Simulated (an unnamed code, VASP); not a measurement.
# Ir: VASP beside the unnamed code

```
Ir
1.0
     0.00000    1.82338    1.96980
     1.82338    0.00000    1.96980
     1.82338    1.82338    0.00000
Ir
1
Direct
  0.00000 0.00000 0.00000
```

Alike in both runs: task single point; functional LDA; k mesh 22 × 22 × 22; occupations gaussian, width 0.15 eV; no spin polarisation.

```csv
,VASP,unnamed code
version,VASP 6.6.1,unnamed code
potentials or method,"VASP PAW LDA potentials, release 64 (Ir_sv_GW), cutoff 500 eV","scalar-relativistic, plane waves, PAW"
valence electrons in the cell,17,17
```

|  | VASP | unnamed code | unnamed code less VASP |
| --- | --- | --- | --- |
| gap on the k mesh at the Fermi level (eV) | none | none | - |
| pressure (GPa) | 25.7 | 27.4 | +1.70 |
| traceless stress, the component that is largest in VASP (GPa) | -24.35 | -24.38 | -0.035 |

LDA's correlation is that of Perdew and Zunger in VASP and of Perdew and Wang (1992) in the unnamed code. A gap of «none» marks a metal or a gap that the smearing closes.

Neither program's run includes spin-orbit coupling.

Cost of the runs:

- unnamed code: 8.3 s of wall time on 1 thread of an Intel Xeon Platinum 8223CL (Skylake/Cascade Lake), started by `dft run input.yaml --threads 1 --pin off --max-ram 2048MiB --backend cpu --events-out ev --progress --plain --runs-dir out`.

Each run was timed once on a shared host, so it is rough. A run may also have computed things that aren't shown. The unnamed code was a development build. These times show the scale of the cost.
